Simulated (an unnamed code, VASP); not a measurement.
## One calculation of TiC, two programs

```
CELL_PARAMETERS angstrom
0.00000 2.16400 2.16400
2.16400 0.00000 2.16400
2.16400 2.16400 0.00000
ATOMIC_POSITIONS crystal
Ti 0.00000 0.00000 0.00000
C 0.50289 0.49711 0.50289
```

Change from the starting cell: all C atoms moved +0.013 Å, as atom 2 along Cartesian [0 1 0].

Alike in both runs: task single point; functional r2SCAN; k mesh 18 × 18 × 18; occupations gaussian, width 0.15 eV; no spin polarisation.

|  | VASP | unnamed code |
| --- | --- | --- |
| version | VASP 6.6.1 | unnamed code |
| potentials or method | VASP PAW PBE potentials, release 64 (Ti_sv, C) | scalar-relativistic, plane waves, PAW |
| plane-wave cutoff (eV) | 520 | 500 |
| valence electrons in the cell | 16 | 16 |

```csv
,VASP,unnamed code,unnamed code less VASP
gap on the k mesh at the Fermi level (eV),none,none,-
pressure (GPa),0.9,0.0,-0.96
rms of the force components (eV/Å),0.067,0.066,-0.0014
```

VASP's potentials were made for PBE, not for r2SCAN. Atom by atom the forces differ by 0.001 eV/Å (rms over components). A gap of «none» marks a metal or a gap that the smearing closes. With one functional, cell and mesh, what is left measures potentials, basis and numerics.

Run times:

|  | VASP | unnamed code |
| --- | --- | --- |
| wall time | not given | 21 s |
| run on | 1 core | 1 thread |
| processor | AMD EPYC 9R45 (Zen 5) | AMD EPYC 7R43 (Zen 3) |
| launch command | `mpirun -np 1 vasp_std > vasp.out` | `dft run input.yaml --threads 1 --pin off --max-ram 2560MiB --backend cpu --events-out ev --progress --plain --runs-dir out` |

Each time is that of a single run on a host shared with other jobs, which can slow it. A run may also have computed things that aren't shown. The unnamed code was a development build.
